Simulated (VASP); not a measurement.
# CoPdO2 (R-3m) in VASP: single point with PBE+U

Aim: the single point of CoPdO2 with PBE+U.

Program: VASP 6.6.1. These are calculated values, not measurements. Logs are shortened: lines on timing, memory, paths and dates and some standing lists are left out, and cuts for length are marked.

### Step 1. The cell of the first run

It takes space group R-3m (No. 166, trigonal). The conventional cell has a = 2.846 Å, b = 2.846 Å, c = 17.888 Å, α = 90.00°, β = 90.00°, γ = 120.00°. Pd (site symmetry -3m) has 2 O at 2.01 Å within 2.7 Å. Within 2.5 Å of Co (site symmetry -3m) lie 6 O at 1.91 Å. O (site symmetry 3m) has 3 Co at 1.91 Å and 1 Pd at 2.01 Å and 3 O at 2.55 Å within 2.6 Å.

### Step 2. Single point, PBE+U, collinear spin, zero start

INCAR reads:

```
SYSTEM = CoPdO2
PREC     = Accurate       ! precision mode
ENCUT    = 520            ! plane-wave cutoff, eV
EDIFF    = 1E-7           ! SCF threshold, eV
ISMEAR   = -1             ! smearing method
SIGMA    = 0.0187         ! smearing width, eV
LREAL    = .FALSE.        ! projectors in reciprocal space
LASPH    = .TRUE.         ! aspherical terms in the spheres
NELM     = 150            ! most SCF steps
ALGO     = Normal         ! electronic algorithm
ISIF     = 2              ! what is computed and relaxed
LWAVE    = .FALSE.        ! write WAVECAR
LCHARG   = .TRUE.         ! write CHGCAR
ISPIN    = 2              ! spin polarisation
MAGMOM   = 0 0 0 0 0 0 0 0 ! initial moments
LORBIT   = 11             ! projections on sites
LMAXMIX  = 4              ! l up to which the mixer works
LDAU     = .TRUE.         ! DFT+U
LDAUTYPE = 2            
LDAUL    = -1 2 -1        ! shell
LDAUU    = 0 4.91 0       ! U, eV
LDAUJ    = 0 0 0        
LDAUPRINT= 1            
GGA      = PE             ! functional
LELF     = .TRUE.         ! ELF
LVHAR    = .TRUE.       
NBANDS   = 45             ! bands
```

KPOINTS reads:

```
Automatic mesh
0
G
  7 4 7
  0 0 0
```

POSCAR reads:

```
CoPdO2
1.0
    1.4231519100      0.8216563800      5.9627313800
   -2.8463038200      1.6433127600     11.9254627600
    0.0000000000     -1.6433127600      5.9627313800
Pd Co O
2 2 4
Direct
    0.0000000000      0.0000000000      0.0000000000
    0.0000000000      0.5000000000      0.0000000000
    0.5000000000      0.2500000000      0.5000000000
    0.5000000000      0.7500000000      0.5000000000
    0.1121500000      0.0560750000      0.1121500000
    0.1121500000      0.5560750000      0.1121500000
    0.8878500000      0.4439250000      0.8878500000
    0.8878500000      0.9439250000      0.8878500000
```

Potentials or basis: VASP PAW PBE potentials, release 64 (Pd, Co, O).

Run with:

```bash
> cat potpaw_PBE.64/Pd/POTCAR potpaw_PBE.64/Co/POTCAR potpaw_PBE.64/O/POTCAR > POTCAR
> mpirun -np 1 vasp_std > vasp.out
```

OUTCAR:

```text
SYSTEM = CoPdO2
   PREC = Accurate
   ENCUT = 520
   EDIFF = 1E-7
   ISMEAR = -1
   LREAL = .FALSE.
   LASPH = .TRUE.
   NELM = 150
   ISIF = 2
   ISPIN = 2
   LORBIT = 11
   GGA = PE

 ion  position               nearest neighbor table
   1  0.000  0.000  0.000-   5 2.01   8 2.01   2 2.85   2 2.85   2 2.85   2 2.85
   2  0.000  0.500  0.000-   6 2.01   7 2.01   1 2.85   1 2.85   1 2.85   1 2.85
   3  0.500  0.250  0.500-   5 1.91   7 1.91   6 1.91   8 1.91   5 1.91   7 1.91   4 2.85   4 2.85
                             4 2.85   4 2.85
   4  0.500  0.750  0.500-   6 1.91   8 1.91   5 1.91   7 1.91   6 1.91   8 1.91   3 2.85   3 2.85
                             3 2.85   3 2.85
   5  0.112  0.056  0.112-   3 1.91   4 1.91   3 1.91   1 2.01
   6  0.112  0.556  0.112-   4 1.91   3 1.91   4 1.91   2 2.01
   7  0.888  0.444  0.888-   3 1.91   3 1.91   4 1.91   2 2.01
   8  0.888  0.944  0.888-   4 1.91   4 1.91   3 1.91   1 2.01

  LATTYP: Found a base centered monoclinic cell.
 ALAT       =    12.0381536211
 B/A-ratio  =     0.2364400671
 C/A-ratio  =     0.4095263981
 COS(beta)  =    -0.1365087994

  Lattice vectors:

 A1 = (   0.0000000000,  -1.6433127600,   5.9627313800)
 A2 = (   1.4231519100,   0.8216563800,   5.9627313800)
 A3 = (  -4.2694557300,   2.4649691400,   0.0000000000)

Analysis of symmetry for initial positions (statically):
=====================================================================
 Subroutine PRICEL returns following result:

  LATTYP: Found a trigonal (rhomboedric) cell.
 ALAT       =     6.1850340400
 COS(alpha) =     0.8941116143
[... 12 lines left out ...]
 Subroutine GETGRP returns: Found  4 space group operations
 (whereof  4 operations were pure point group operations)
 out of a pool of  4 trial point group operations.

The static configuration has the point symmetry C_2h.

Analysis of symmetry for dynamics (positions and initial velocities):
=====================================================================
 Subroutine PRICEL returns following result:

  LATTYP: Found a trigonal (rhomboedric) cell.
 ALAT       =     6.1850340400
 COS(alpha) =     0.8941116143
[... 12 lines left out ...]
 Subroutine GETGRP returns: Found  4 space group operations
 (whereof  4 operations were pure point group operations)
 out of a pool of  4 trial point group operations.

The dynamic configuration has the point symmetry C_2h.

Analysis of structural, dynamic, and magnetic symmetry:
=====================================================================
 Subroutine PRICEL returns following result:

  LATTYP: Found a trigonal (rhomboedric) cell.
 ALAT       =     6.1850340400
 COS(alpha) =     0.8941116143
[... 12 lines left out ...]
 Subroutine GETGRP returns: Found  4 space group operations
 (whereof  4 operations were pure point group operations)
 out of a pool of  4 trial point group operations.

The overall configuration has the point symmetry C_2h.

 Subroutine INISYM returns: Found  4 space group operations
 (whereof  4 operations are pure point group operations),
 and found     2 'primitive' translations

----------------------------------------------------------------------------------------

                                     Primitive cell

  volume of cell :      41.8348

  direct lattice vectors                    reciprocal lattice vectors
     1.423151910  0.821656380  5.962731380     0.351332838  0.202842296  0.055902792
    -1.423151910  0.821656380  5.962731380    -0.351332838  0.202842296  0.055902792
     0.000000000 -1.643312760  5.962731380     0.000000000 -0.405684592  0.055902792

  length of vectors
     6.185034040  6.185034040  6.185033738     0.409517866  0.409517866  0.409518144

  position of ions in fractional coordinates (direct lattice)
     0.000000000  0.000000000  0.000000000
     0.500000000  0.500000000  0.500000000
     0.112150000  0.112150000  0.112150000
     0.887850000  0.887850000  0.887850000

[... 140 lines left out ...]
  0.0000  0.2795  0.0000  0.0000  0.7780

 occupancies and eigenvectors

  o =  0.3818  v =  0.0000  0.0000  0.0000  0.0000  0.0000 -0.2873  0.7084 -0.0000  0.4072 -0.4998      0.0000  0.0000  0.0000  0.0000  0.0000  0.0000  0.0000  0.0000  0.0000  0.0000
  o =  0.3818  v = -0.2873  0.7084 -0.0000  0.4072 -0.4998  0.0000  0.0000  0.0000  0.0000  0.0000      0.0000  0.0000  0.0000  0.0000  0.0000  0.0000  0.0000  0.0000  0.0000  0.0000
  o =  0.3819  v =  0.0000  0.0000  0.0000  0.0000  0.0000  0.4999  0.4072  0.0001 -0.7084 -0.2873      0.0000  0.0000  0.0000  0.0000  0.0000  0.0000  0.0000  0.0000  0.0000  0.0000
  o =  0.3819  v =  0.4999  0.4072  0.0001 -0.7084 -0.2873  0.0000  0.0000  0.0000  0.0000  0.0000      0.0000  0.0000  0.0000  0.0000  0.0000  0.0000  0.0000  0.0000  0.0000  0.0000
  o =  0.9752  v =  0.0000  0.0000  0.0000  0.0000  0.0000 -0.6433  0.3227 -0.2588 -0.4540  0.4572      0.0000  0.0000  0.0000  0.0000  0.0000  0.0000  0.0000  0.0000  0.0000  0.0000
  o =  0.9752  v =  0.0000  0.0000  0.0000  0.0000  0.0000 -0.4685 -0.4721 -0.0266 -0.3305 -0.6691      0.0000  0.0000  0.0000  0.0000  0.0000  0.0000  0.0000  0.0000  0.0000  0.0000
  o =  0.9752  v = -0.4454  0.4639 -0.2354 -0.3143  0.6574  0.0000  0.0000  0.0000  0.0000  0.0000      0.0000  0.0000  0.0000  0.0000  0.0000  0.0000  0.0000  0.0000  0.0000  0.0000
  o =  0.9752  v =  0.6592  0.3343  0.1135  0.4651  0.4738  0.0000  0.0000  0.0000  0.0000  0.0000      0.0000  0.0000  0.0000  0.0000  0.0000  0.0000  0.0000  0.0000  0.0000  0.0000
  o =  0.9755  v =  0.1862 -0.0738 -0.9652  0.1313 -0.1046  0.0000  0.0000  0.0000  0.0000  0.0000      0.0000  0.0000  0.0000  0.0000  0.0000  0.0000  0.0000  0.0000  0.0000  0.0000
  o =  0.9755  v =  0.0000  0.0000  0.0000  0.0000  0.0000  0.1854 -0.0735 -0.9656  0.1307 -0.1042      0.0000  0.0000  0.0000  0.0000  0.0000  0.0000  0.0000  0.0000  0.0000  0.0000

atom =   4  type =  2  l = 2

 onsite density matrix

spin component  1

  0.7780  0.0000 -0.0001  0.2795 -0.0000
  0.0000  0.5791  0.0000 -0.0001  0.2795
 -0.0001  0.0000  0.9755 -0.0000  0.0000
  0.2795 -0.0001 -0.0000  0.5791  0.0000
 -0.0000  0.2795  0.0000  0.0000  0.7780

spin component  2

  0.7780  0.0000 -0.0001  0.2795  0.0000
  0.0000  0.5791  0.0000 -0.0001  0.2795
 -0.0001  0.0000  0.9755 -0.0000  0.0000
  0.2795 -0.0001 -0.0000  0.5791  0.0000
  0.0000  0.2795  0.0000  0.0000  0.7780

 occupancies and eigenvectors

  o =  0.3818  v =  0.0000  0.0000  0.0000  0.0000  0.0000 -0.2873  0.7084 -0.0000  0.4072 -0.4998      0.0000  0.0000  0.0000  0.0000  0.0000  0.0000  0.0000  0.0000  0.0000  0.0000
  o =  0.3818  v = -0.2873  0.7084 -0.0000  0.4072 -0.4998  0.0000  0.0000  0.0000  0.0000  0.0000      0.0000  0.0000  0.0000  0.0000  0.0000  0.0000  0.0000  0.0000  0.0000  0.0000
  o =  0.3819  v =  0.0000  0.0000  0.0000  0.0000  0.0000  0.4999  0.4072  0.0001 -0.7084 -0.2873      0.0000  0.0000  0.0000  0.0000  0.0000  0.0000  0.0000  0.0000  0.0000  0.0000
  o =  0.3819  v =  0.4999  0.4072  0.0001 -0.7084 -0.2873  0.0000  0.0000  0.0000  0.0000  0.0000      0.0000  0.0000  0.0000  0.0000  0.0000  0.0000  0.0000  0.0000  0.0000  0.0000
  o =  0.9752  v =  0.0000  0.0000  0.0000  0.0000  0.0000 -0.6433  0.3227 -0.2588 -0.4540  0.4572      0.0000  0.0000  0.0000  0.0000  0.0000  0.0000  0.0000  0.0000  0.0000  0.0000
  o =  0.9752  v =  0.0000  0.0000  0.0000  0.0000  0.0000 -0.4685 -0.4721 -0.0266 -0.3305 -0.6691      0.0000  0.0000  0.0000  0.0000  0.0000  0.0000  0.0000  0.0000  0.0000  0.0000
  o =  0.9752  v = -0.4454  0.4639 -0.2354 -0.3143  0.6574  0.0000  0.0000  0.0000  0.0000  0.0000      0.0000  0.0000  0.0000  0.0000  0.0000  0.0000  0.0000  0.0000  0.0000  0.0000
  o =  0.9752  v =  0.6592  0.3343  0.1135  0.4651  0.4738  0.0000  0.0000  0.0000  0.0000  0.0000      0.0000  0.0000  0.0000  0.0000  0.0000  0.0000  0.0000  0.0000  0.0000  0.0000
  o =  0.9755  v =  0.1862 -0.0738 -0.9652  0.1313 -0.1046  0.0000  0.0000  0.0000  0.0000  0.0000      0.0000  0.0000  0.0000  0.0000  0.0000  0.0000  0.0000  0.0000  0.0000  0.0000
  o =  0.9755  v =  0.0000  0.0000  0.0000  0.0000  0.0000  0.1854 -0.0735 -0.9656  0.1307 -0.1042      0.0000  0.0000  0.0000  0.0000  0.0000  0.0000  0.0000  0.0000  0.0000  0.0000

 number of electron      61.9999994 magnetization       0.0000133

 Free energy of the ion-electron system (eV)
  ---------------------------------------------------
  ext. energy  EPLUGINS =         0.00000000
  ---------------------------------------------------
  free energy    TOTEN  =       -45.24250564 eV

  energy without entropy =      -45.23939975  energy(sigma->0) =      -45.24095269

 E-fermi :   7.5974     XC(G=0): -12.3637

 val. band max:        7.5973811652   @ k =  -0.2857  -0.0000   0.1429
 cond. band min:       7.5979555113   @ k =  -0.2857  -0.2500   0.1429
 fundamental gap:      0.0005743461
 Fermi energy:         7.5974084854

 spin component 1

 k-point     1 :       0.0000    0.0000    0.0000
  band No.  band energies     occupation
      1     -13.0841      1.00000
      2     -11.5646      1.00000
      3     -11.3126      1.00000
      4     -11.2623      1.00000
      5      -1.1064      1.00000
      6      -0.4023      1.00000
[... 2201 lines left out ...]
     42      18.8724      0.00000
     43      20.0583      0.00000

 [... further k-points ...]

 [bands above 43 left out]

------------------------ aborting loop because EDIFF is reached ----------------------------------------

  FORCE on cell =-STRESS in cart. coord.  units (eV):
  Direction    XX          YY          ZZ          XY          YZ          ZX
  --------------------------------------------------------------------------------------
  -------------------------------------------------------------------------------------
  Total        0.8481687      0.5349664     -0.1888859     -0.2712400     -0.0052772      0.0091399
  in kB       16.2414523     10.2439899     -3.6169471     -5.1939336     -0.1010524      0.1750189
  external PRESSURE =       7.6228317 kB  Pullay stress =       0.0000000 kB

 VOLUME and BASIS-vectors are now :
 -----------------------------------------------------------------------------
  energy-cutoff  :      520.00
  volume of cell :       83.67
      direct lattice vectors                 reciprocal lattice vectors
     1.423151910  0.821656380  5.962731380     0.351332838  0.202842296  0.055902792
    -2.846303820  1.643312760 11.925462760    -0.175666419  0.101421148  0.027951396
     0.000000000 -1.643312760  5.962731380     0.000000000 -0.405684592  0.055902792

 POSITION                                       TOTAL-FORCE (eV/Angst)
 -----------------------------------------------------------------------------------
      0.00000      0.00000      0.00000         0.000000      0.000000      0.000000
     -1.42315      0.82166      5.96273         0.000000     -0.000000      0.000000
      0.00000      0.00000      8.94410         0.000000      0.000000      0.000000
     -1.42315      0.82166     14.90683         0.000000     -0.000000      0.000000
      0.00000      0.00000      2.00616         0.009189     -0.005305     -0.024646
     -1.42315      0.82166      7.96889         0.009189     -0.005305     -0.024646
      0.00000      0.00000     15.88203        -0.009189      0.005305      0.024646
     -1.42315      0.82166     21.84476        -0.009189      0.005305      0.024646
 -----------------------------------------------------------------------------------
    total drift:                               -0.000000     -0.000000      0.000000

  FREE ENERGIE OF THE ION-ELECTRON SYSTEM (eV)
  ---------------------------------------------------
  free  energy   TOTEN  =       -45.2425056431 eV

  energy  without entropy=      -45.2393997461  energy(sigma->0) =      -45.24095269

 total charge

# of ion       s       p       d       tot
------------------------------------------
    1        0.471   0.459   8.433   9.363
    2        0.471   0.459   8.433   9.363
    3        0.424   0.650   7.343   8.417
    4        0.424   0.650   7.343   8.417
    5        1.556   3.454   0.000   5.010
    6        1.556   3.454   0.000   5.010
    7        1.556   3.454   0.000   5.010
    8        1.556   3.454   0.000   5.010
--------------------------------------------------
tot          8.016  16.033  31.551  55.600

 magnetization (x)

# of ion       s       p       d       tot
------------------------------------------
    1        0.000   0.000   0.000   0.000
    2        0.000   0.000   0.000   0.000
    3        0.000  -0.000   0.000   0.000
    4        0.000  -0.000   0.000   0.000
    5        0.000  -0.000   0.000  -0.000
    6        0.000  -0.000   0.000  -0.000
    7        0.000  -0.000   0.000  -0.000
    8        0.000  -0.000   0.000  -0.000
--------------------------------------------------
tot          0.000   0.000   0.000   0.000
```

Run time: 26 min. Hardware: 1 thread of AMD EPYC 9R45 (Zen 5), shared host; peak memory 0.83 GiB.

Results:

| Quantity | Value |
| --- | --- |
| Free energy | -45.2425 eV |
| Pressure | 0.8 GPa |
| Largest force | 0.027 eV/Å |
| Band gap on the k mesh | zero (filled and empty bands overlap) |
| Net moment | 0.00 μB per cell |
| Valence electrons inside the program's atomic spheres | Pd 9.36; Co 8.42; O 5.01 |

Forces on the atoms (eV/Å):
```
Pd   0.000  0.000  0.000
Pd   0.000  0.000  0.000
Co   0.000  0.000  0.000
Co   0.000  0.000  0.000
O    0.009 -0.005 -0.025
O    0.009 -0.005 -0.025
O   -0.009  0.005  0.025
O   -0.009  0.005  0.025
```

Eigenvalues of the final occupation matrices:
```
    site  spin  trace               eigenvalues
site 3 d     1   3.69  0.38 0.38 0.98 0.98 0.98
site 3 d     2   3.69  0.38 0.38 0.98 0.98 0.98
site 4 d     1   3.69  0.38 0.38 0.98 0.98 0.98
site 4 d     2   3.69  0.38 0.38 0.98 0.98 0.98
```

Caveat: no moment was typed at the start, so none could form.
